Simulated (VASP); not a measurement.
Pt: single point with LDA

The system is Pt.

```
Pt
1.0
     2.70829    0.00000    0.00000
    -1.35415    2.34545    0.00000
     0.00000    0.00000    9.35302
Pt
4
Cartesian
  1.3541 0.8078 3.5074
  1.3541 0.8078 8.1839
  0.0000 1.5376 1.1691
  0.0000 1.5376 5.8456
```

```json
{"Program": "VASP 6.6.1", "Task": "single point", "Functional": "LDA", "Potentials or basis": "VASP PAW LDA potentials, release 64 (Pt)", "Cutoff": "520 eV", "k mesh": "18 × 18 × 6", "Occupations": "gaussian, width 0.15 eV", "Spin": "no spin polarisation"}
```

```yaml
Pressure: 0.9 GPa
Largest_force: 0.013 eV/Å
Band_gap_on_the_k_mesh: zero (bands 20 and 21 overlap by 1.39 eV)
```

Forces on the atoms (eV/Å):
```
Pt   0.000  0.013  0.000
Pt   0.000  0.013  0.000
Pt   0.000 -0.013  0.000
Pt   0.000 -0.013  0.000
```

Stress tensor (GPa, compression positive):
```
1.31 0.00 0.00
0.00 1.05 0.00
0.00 0.00 0.40
```

Levels at points of the mesh, in eV from the Fermi level:
```csv
k point,band 16,band 17,band 18,band 19,band 20,band 21,band 22,band 23,band 24,band 25
"(0.00, 0.00, 0.00)",-2.15,-1.91,-0.97,-0.92,-0.92,-0.84,-0.84,-0.35,-0.13,5.15
"(0.50, 0.00, 0.00)",0.02,0.30,0.44,0.44,0.56,1.60,1.60,2.44,3.88,6.96
"(0.00, 0.50, 0.00)",0.06,0.34,0.45,0.45,0.51,1.84,1.84,2.25,4.05,6.78
"(0.00, 0.00, 0.50)",-2.79,-1.73,-1.73,-1.52,-1.52,-0.43,-0.43,-0.31,-0.31,7.98
"(0.50, 0.00, 0.50)",-0.67,0.36,0.36,0.52,0.52,1.42,1.42,3.33,3.33,7.25
"(0.00, 0.50, 0.50)",-0.63,0.39,0.39,0.50,0.50,1.18,1.18,3.52,3.52,7.05
```

It took 14 min on 1 thread of AMD EPYC 7R43 64-Core Processor (Zen 3), with other jobs on the host, peak memory 0.46 GiB.

Caveat: spin-orbit coupling is left out, which moves the levels of the heavy elements.
